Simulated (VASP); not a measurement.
# Tc in VASP: single point with r2SCAN

Aim: the single point of Tc with r2SCAN.

All numbers are computed with VASP 6.6.1; they aren't measurements. Logs are shortened: lines on timing, memory, paths and dates and some standing lists are left out, and cuts for length are marked.

## (1) The cell of the first run

The cell holds a slab with vacuum, 3 atoms: a = 2.758 Å, b = 2.758 Å, c = 20.503 Å, α = 90.00°, β = 90.00°, γ = 60.00°.

## (2) Single point, r2SCAN

Input file POSCAR:

```
Tc
1.0
    2.7577164466      0.0000000000      0.0000000000
    1.3788582233      2.3882524992      0.0000000000
    0.0000000000      0.0000000000     20.5033320997
Tc
3
Direct
    0.0000000000      0.0000000000      0.3901804819
    0.3333333333      0.3333333333      0.5000000000
    0.6666666667      0.6666666667      0.6098195181
```

Input file INCAR.step1:

```
SYSTEM = Tc
PREC = Accurate
ENCUT = 440
ISMEAR = 0
SIGMA = 0.05
LREAL = .FALSE.
LASPH = .TRUE.
NELM = 120
LDIPOL = .TRUE.
IDIPOL = 3
DIPOL = 0.5 0.5 0.500
NBANDS = 26
GGA = PE
ALGO = Normal
EDIFF = 1E-5
LWAVE = .TRUE.
LCHARG = .FALSE.
GGA_COMPAT = .FALSE.
NELMDL = -8
```

Input file INCAR.step2:

```
SYSTEM = Tc
PREC = Accurate
ENCUT = 440
EDIFF = 1E-6
ISMEAR = 0
SIGMA = 0.05
LREAL = .FALSE.
LASPH = .TRUE.
NELM = 120
ALGO = Normal
ISIF = 2
LWAVE = .FALSE.
LCHARG = .FALSE.
LDIPOL = .TRUE.
IDIPOL = 3
DIPOL = 0.5 0.5 0.500
METAGGA = R2SCAN
LMIXTAU = .TRUE.
NBANDS = 26
ISTART = 1
GGA_COMPAT = .FALSE.
```

Input file KPOINTS:

```
regular mesh
0
G
  7 7 1
  0 0 0
```

Potentials or basis: VASP PAW PBE potentials, release 64 (Tc_pv).

Run with:

```
cat potpaw_PBE.64/Tc_pv/POTCAR > POTCAR
cp INCAR.step1 INCAR
mpirun -np 1 vasp_std > vasp.out
cp INCAR.step2 INCAR
mpirun -np 1 vasp_std > vasp.out
```

OUTCAR:

```text
SYSTEM = Tc
   PREC = Accurate
   ENCUT = 440
   EDIFF = 1E-6
   ISMEAR = 0
   LREAL = .FALSE.
   LASPH = .TRUE.
   NELM = 120
   ISIF = 2
   METAGGA = R2SCAN
   ISTART = 1

 ion  position               nearest neighbor table
   1  0.000  0.000  0.390-   2 2.76   2 2.76   2 2.76
   2  0.333  0.333  0.500-   1 2.76   3 2.76   3 2.76   1 2.76   1 2.76   3 2.76
   3  0.667  0.667  0.610-   2 2.76   2 2.76   2 2.76

  LATTYP: Found a hexagonal cell.
 ALAT       =     2.7577164466
 C/A-ratio  =     7.4348949563

  Lattice vectors:

 A1 = (  -1.3788582233,  -2.3882524992,   0.0000000000)
 A2 = (   2.7577164466,   0.0000000000,   0.0000000000)
 A3 = (   0.0000000000,   0.0000000000,  20.5033320997)

Analysis of symmetry for initial positions (statically):
=====================================================================
 Subroutine PRICEL returns:
 Original cell was already a primitive cell.

 Routine SETGRP: Setting up the symmetry group for a
 hexagonal supercell.

 Subroutine GETGRP returns: Found 12 space group operations
 (whereof  6 operations were pure point group operations)
 out of a pool of 24 trial point group operations.

The static configuration has the point symmetry C_3v.
 The point group associated with its full space group is D_3d.

Analysis of symmetry for dynamics (positions and initial velocities):
=====================================================================
 Subroutine PRICEL returns:
 Original cell was already a primitive cell.

 Routine SETGRP: Setting up the symmetry group for a
 hexagonal supercell.

 Subroutine GETGRP returns: Found 12 space group operations
 (whereof  6 operations were pure point group operations)
 out of a pool of 24 trial point group operations.

The dynamic configuration has the point symmetry C_3v.
 The point group associated with its full space group is D_3d.

 Subroutine INISYM returns: Found 12 space group operations
 (whereof  6 operations are pure point group operations),
 and found     1 'primitive' translations

[... 74 lines left out ...]
   LNONCOLLINEAR =      F non collinear calculations
   LSORBIT =      F    spin-orbit coupling
   LASPH  =      T    aspherical Exc in radial PAW
   ENCUT  =  440.0 eV  32.34 Ry    5.69 a.u.   4.72  4.72 35.07*2*pi/ulx,y,z
   NELM   =    120;   NELMIN=  2; NELMDL=  0     # of ELM steps
   EDIFF  = 0.1E-05   stopping-criterion for ELM
   LREAL  =      F    real-space projection
   EDIFFG = 0.1E-04   stopping-criterion for IOM
   NSW    =      0    number of steps for IOM
   IBRION =     -1    ionic relax: 0-MD 1-quasi-New 2-CG
   NFREE  =      0    steps in history (QN), initial steepest desc. (CG)
   ISIF   =      2    stress and relaxation
   ISYM   =      2    0-nonsym 1-usesym 2-fastsym
   POTIM  = 0.5000    time-step for ionic-motion
   TEBEG  =    0.0;   TEEND  =   0.0 temperature during run
   PSTRESS=    0.0 pullay stress
   NELECT =      39.0000    total number of electrons
   NUPDOWN=      -1.0000    fix difference up-down
   EMIN   =  10.00;   EMAX   =-10.00  energy-range for DOS
   EFERMI =   0.00;   METHOD = LEGACY
   ISMEAR =     0;   SIGMA  =   0.05  broadening in eV -4-tet -1-fermi 0-gaus
   EFERMI_NEDOS =   21; number of points for ismear=-14 and -15
   IALGO  =     38    algorithm
   IMIX   =      4    mixing-type and parameters
     AMIX     =   0.40;   BMIX     =  1.00
     AMIX_MAG =   1.60;   BMIX_MAG =  1.00
  volume/ion in A,a.u.               =      45.01       303.76
  Fermi-wavevector in a.u.,A,eV,Ry     =   1.082127  2.044924 15.932409  1.170999
  Thomas-Fermi vector in A             =   2.218161
   LORBIT       =      0    0 simple, 1 ext, 2 COOP (PROOUT), +10 PAW based schemes
   METAGGA = R2SCAN    functional components
   LHFCALC =     F    Hartree Fock is set to
   AEXX    =    0.0000 exact exchange contribution
   IVDW    =     0    specifies the selected vdW correction
   LEPSILON=     F    determine dielectric tensor
   LRPA    =     F    only Hartree local field effects (RPA)
 non-spin polarized calculation
 Gauss-broadening in eV      SIGMA  =   0.05
  energy-cutoff  :      440.00
  volume of cell :      135.04
 maximum number of plane-waves:      2855
   NGX =  9   NGY =  9   NGZ = 71

 number of electron      38.9999997 magnetization

 dipolmoment           0.000000      0.000000     -0.000001 electrons x Angstroem

 Free energy of the ion-electron system (eV)
  ---------------------------------------------------
  ext. energy  EPLUGINS =         0.00000000
  ---------------------------------------------------
  free energy    TOTEN  =       -75.40037911 eV

  energy without entropy =      -75.38838736  energy(sigma->0) =      -75.39438324

 E-fermi :   0.8334     XC(G=0):  -5.8500

 val. band max:        0.8279211004   @ k =   0.4286   0.1429   0.0000
 cond. band min:       0.8936359250   @ k =   0.2857   0.0000   0.0000
 fundamental gap:      0.0657148246
 Fermi energy:         0.8333548847

 k-point     1 :       0.0000    0.0000    0.0000
  band No.  band energies     occupation
      1     -40.0739      2.00000
      2     -39.5128      2.00000
      3     -39.2469      2.00000
      4     -39.2469      2.00000
      5     -39.1750      2.00000
      6     -38.8621      2.00000
[... 221 lines left out ...]
     25       7.2631      0.00000
     26       7.8390      0.00000

------------------------ aborting loop because EDIFF is reached ----------------------------------------

 vacuum level on the upper side and lower side of the slab       (xc-potential included)        -0.040        -0.038

  FORCE on cell =-STRESS in cart. coord.  units (eV):
  Direction    XX          YY          ZZ          XY          YZ          ZX
  --------------------------------------------------------------------------------------
  -------------------------------------------------------------------------------------
  Total       -7.5788866     -7.5788866     -5.2180586      0.0000000      0.0000000      0.0000000
  in kB      -89.9211170    -89.9211170    -61.9106315      0.0000000      0.0000000      0.0000000
  external PRESSURE =     -80.5842885 kB  Pullay stress =       0.0000000 kB

 VOLUME and BASIS-vectors are now :
 -----------------------------------------------------------------------------
  energy-cutoff  :      440.00
  volume of cell :      135.04
      direct lattice vectors                 reciprocal lattice vectors
     2.757716447  0.000000000  0.000000000     0.362618862 -0.209358098  0.000000000
     1.378858223  2.388252499  0.000000000     0.000000000  0.418716195  0.000000000
     0.000000000  0.000000000 20.503332100     0.000000000  0.000000000  0.048772560

 POSITION                                       TOTAL-FORCE (eV/Angst)
 -----------------------------------------------------------------------------------
      0.00000      0.00000      8.00000        -0.000000      0.000000      1.090394
      1.37886      0.79608     10.25167        -0.000000      0.000000      0.000000
      2.75772      1.59217     12.50333         0.000000     -0.000000     -1.090394
 -----------------------------------------------------------------------------------
    total drift:                               -0.000000     -0.000000     -0.000232

  FREE ENERGIE OF THE ION-ELECTRON SYSTEM (eV)
  ---------------------------------------------------
  free  energy   TOTEN  =       -75.4003791127 eV

  energy  without entropy=      -75.3883873594  energy(sigma->0) =      -75.39438324

 vacuum level on the upper side and lower side of the slab         5.688         5.690
```

OUTCAR.step1:

```text
SYSTEM = Tc
   PREC = Accurate
   ENCUT = 440
   ISMEAR = 0
   LREAL = .FALSE.
   LASPH = .TRUE.
   NELM = 120
   GGA = PE
[... 446 lines left out ...]
      1.37886      0.79608     10.25167         0.000000      0.000000      0.000000
      2.75772      1.59217     12.50333         0.000000      0.000000     -0.945769
 -----------------------------------------------------------------------------------
    total drift:                               -0.000000     -0.000000     -0.000221

  FREE ENERGIE OF THE ION-ELECTRON SYSTEM (eV)
  ---------------------------------------------------
  free  energy   TOTEN  =       -28.7494842278 eV

  energy  without entropy=      -28.7392149860  energy(sigma->0) =      -28.74434961

 vacuum level on the upper side and lower side of the slab         5.216         5.201
```

Run time: 3.2 min. Hardware: 1 thread of Intel Xeon 8481C, shared host; peak memory 0.23 GiB.

What came out:

```
Free energy            : -75.4004 eV
Largest force          : 1.090 eV/Å
Band gap on the k mesh : zero (an odd number of electrons rules out a gap without spin polarisation)
```

Forces in eV/Å, atoms in the order of the input:
```
Tc   0.000  0.000  1.090
Tc   0.000  0.000  0.000
Tc   0.000  0.000 -1.090
```

Levels at points of the mesh, in eV from the Fermi level:
```csv
k point,band 17,band 18,band 19,band 20,band 21,band 22,band 23,band 24
"(0.00, 0.00, 0.00)",-1.50,-1.50,-1.21,-1.21,-0.34,0.64,0.64,0.85
```

Caveat: the k points lie up to 0.38 Å⁻¹ apart, too coarse for converged energies and pressures of a metal; the PAW data sets were made with another functional, which shifts forces and pressure a little.

The gap in the log of VASP goes by the Fermi energy; the results here count the filled bands.